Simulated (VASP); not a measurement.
The system is CoCN.

```
CELL_PARAMETERS angstrom
1.40199 0.80944 3.60704
-1.40199 0.80944 3.60704
0.00000 -1.61888 3.60704
ATOMIC_POSITIONS crystal
Co 0.00250 0.00250 0.00250
N 0.56183 0.56183 0.56183
C 0.44488 0.44488 0.44488
```

Base run:

| Quantity | Value |
| --- | --- |
| Program | VASP 6.6.1 |
| Functional | PBEsol |
| Potentials or basis | VASP PAW PBE potentials, release 64 (Co, N, C) |
| Cutoff | 600 eV |
| k mesh | 11 × 11 × 11 |
| Occupations | fermi-dirac, width 0.05 eV |
| Spin | collinear spin, ferromagnetic start |
| Starting moments | [2.0, 0.0, 0.0] μB |
| Hubbard terms | Co d U = 4.0 eV |

Its results: pressure -0.5 GPa; net moment 1.61 μB per cell; site moments Co +1.48; N +0.10; C +0.02 μB; largest force 2.030 eV/Å.

Q: The run is repeated on the same cell with these changes: hubbard terms from Co d U = 4.0 eV to Co d U = 8.0 eV. What comes out?

A: Pressure 13.7 GPa; net moment 2.00 μB per cell; site moments Co +1.93; N +0.06; C +0.03 μB; largest force 6.288 eV/Å.

Caveats: the PAW data sets were made with another functional, which shifts forces and pressure a little; a cell with one magnetic atom can't hold antiferromagnetic order, which such compounds often take; the stress differs along the axes, from -6 to 2 GPa (at least some runs); the stress differs along the axes, from -5 to 23 GPa (at least some runs).

Cost: of two timed runs behind this (PBEsol+U single point; inputs of 3 atoms), the shorter took 3.9 min of wall time and the longer 5.1 min, on one MPI rank of virtual AMD Turin. Launch command: `mpirun -np 1 vasp_std > vasp.out`. The hosts were shared with other jobs, which can slow a run.
